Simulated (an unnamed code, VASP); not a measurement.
TaAs in VASP and in the unnamed code

Contents of INCAR:

```
SYSTEM = TaAs
PREC = Accurate
ENCUT = 520
EDIFF = 1E-8
ISMEAR = -1
SIGMA = 0.15
LREAL = .FALSE.
LASPH = .TRUE.
NELM = 80
ALGO = Normal
ISIF = 2
LWAVE = .FALSE.
LCHARG = .FALSE.
GGA = PS
LEFG = .TRUE.
NBANDS = 24
```

Contents of KPOINTS:

```
regular mesh
0
G
  18 18 18
  0 0 0
```

Contents of POSCAR:

```
TaAs
1.0
   -1.7147910607      1.7147910607      5.7907220052
    1.7147910607     -1.7147910607      5.7907220052
    1.7147910607      1.7147910607     -5.7907220052
Ta As
2 2
Direct
    0.5003124942      1.0003124942      0.5000000000
    0.7503124942      0.7503124942      0.0000000000
    0.0822869258      0.5822869258      0.5000000000
    0.3322869258      0.3322869258      0.0000000000
```

Input for the unnamed code:

```yaml
crystal:
  lattice:
    - [-1.7147910607, 1.7147910607, 5.7907220052]
    - [1.7147910607, -1.7147910607, 5.7907220052]
    - [1.7147910607, 1.7147910607, -5.7907220052]
  atoms:
    - { symbol: Ta, position: [0.5003124942, 1.0003124942, 0.5] }
    - { symbol: Ta, position: [0.7503124942, 0.7503124942, 0.0] }
    - { symbol: As, position: [0.0822869258, 0.5822869258, 0.5] }
    - { symbol: As, position: [0.3322869258, 0.3322869258, 0.0] }
basis:
  ecutwfc: 420
kpoints:
  mp_grid: { grid: [18, 18, 18] }
hamiltonian:
  xc: pbesol
scf:
  occupations: { method: fermi_dirac, width: 0.15 }
output:
  forces: true
  stress: true
  eigenvalues: true
  efg: {}
checkpoint:
  read: start.run
  write: ck
  compress: false
  write_wavefunctions: false
  write_every: 100000
```

Alike in both runs: task electric field gradients; functional PBEsol; k mesh 18 × 18 × 18; occupations fermi-dirac, width 0.15 eV; no spin polarisation.

|  | VASP | unnamed code |
| --- | --- | --- |
| version | VASP 6.6.1 | unnamed code |
| potentials or method | VASP PAW PBE potentials, release 64 (Ta_pv, As) | scalar-relativistic, plane waves, PAW |
| plane-wave cutoff (eV) | 520 | 420 |
| valence electrons in the cell | 32 | 56 |

VASP gave:

- gap on the k mesh at the Fermi level (eV): none
- pressure (GPa): 0.7
- traceless stress, the component that is largest in VASP (GPa): -0.10
- size of Vzz on the site where it differs most (V/Å²): 19.1

Problem. What did the unnamed code give for the same quantities?

Solution. gap on the k mesh at the Fermi level (eV): none; pressure (GPa): 0.0; traceless stress, the component that is largest in VASP (GPa): 0.00; size of Vzz on the site where it differs most (V/Å²): 36.3.

VASP's potentials were made for PBE, not for PBEsol. A gap of «none» marks a metal or a gap that the smearing closes. One of these differences is far larger than is usual between the two programs; its cause wasn't traced. With one functional, cell and mesh, what is left measures potentials, basis and numerics. VASP's potentials hold 32 valence electrons a cell and the unnamed code's 56, so a difference there can come from the potentials and not from the codes.

Spin-orbit coupling is off throughout.

Run times:

- unnamed code: 41 s of wall time on 1 thread of an Intel Xeon Gold 6455B (Sapphire Rapids), started by `dft run input.yaml --threads 1 --pin off --max-ram 4096MiB --backend cpu --events-out ev --progress --plain --runs-dir out`.

Each time is that of a single run on a host shared with other jobs, which can slow it. A run may also have computed things that aren't shown. The unnamed code was a development build. These times show the scale of the cost.
